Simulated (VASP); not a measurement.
Write the native input for VASP 6.6.1 that does the following.

| Quantity | Value |
| --- | --- |
| Task | single point |
| Functional | PBE |
| Potentials or basis | VASP PAW PBE potentials, release 64 (Na_pv, Te, H) |
| Cutoff | 500 eV |
| k mesh | 5 × 5 × 3 |
| Occupations | gaussian, width 0.2 eV |
| Spin | no spin polarisation |
| Dipole correction | no |
| Further INCAR settings | ALGO = Normal; EDIFF = 1e-06; NBANDS = 22 |

The structure of Na2Te2H lies in POSCAR:

```
Na2Te2H
1.0
    3.9113528692      0.0000000028      0.0000000000
   -1.9556764370      3.3873309465      0.0000000000
    0.0000000000      0.0000000000      9.3439561039
Na Te H
2 2 1
Direct
    0.6666666667      0.3333333333      0.8608564500
    0.3333333333      0.6666666667      0.1391435500
    0.6666666667      0.3333333333      0.3849811428
    0.3333333333      0.6666666667      0.6150188572
    0.0000000000      0.0000000000      0.0000000000
```

The cell was generated, and may not be a known phase.

These files were run (other wordings do the same):

INCAR

```
PREC = Accurate ; ENCUT = 500
EDIFF = 1E-6 ; ISMEAR = 0
SIGMA = 0.2 ; LREAL = False
LASPH = True ; NELM = 120
ALGO = Normal ; ISIF = 2
LWAVE = False ; LCHARG = True
GGA = PE ; LELF = True
LVHAR = True ; NBANDS = 22
GGA_COMPAT = False
```

KPOINTS

```
regular mesh
0
Gamma
  5 5 3
```

Potentials or basis: VASP PAW PBE potentials, release 64 (Na_pv, Te, H).

Command:

```sh
$ cat potpaw_PBE.64/Na_pv/POTCAR potpaw_PBE.64/Te/POTCAR potpaw_PBE.64/H/POTCAR > POTCAR
$ mpirun -np 1 vasp_std > vasp.out
```

It gave:

```json
{
 "Pressure": "0.2 GPa",
 "Largest force": "0.022 eV/Å",
 "Band gap on the k mesh": "zero (an odd number of electrons rules out a gap without spin polarisation)"
}
```

Caveat: the k points lie up to 0.37 Å⁻¹ apart, too coarse for converged energies and pressures of a metal; spin-orbit coupling is left out, which moves the levels of the heavy elements; an odd number of electrons without spin polarisation forces a metal; a magnetic or distorted state may lie lower.

It took 100 s on 1 thread of Intel Xeon 8481C (shared host), peak memory 0.25 GiB.
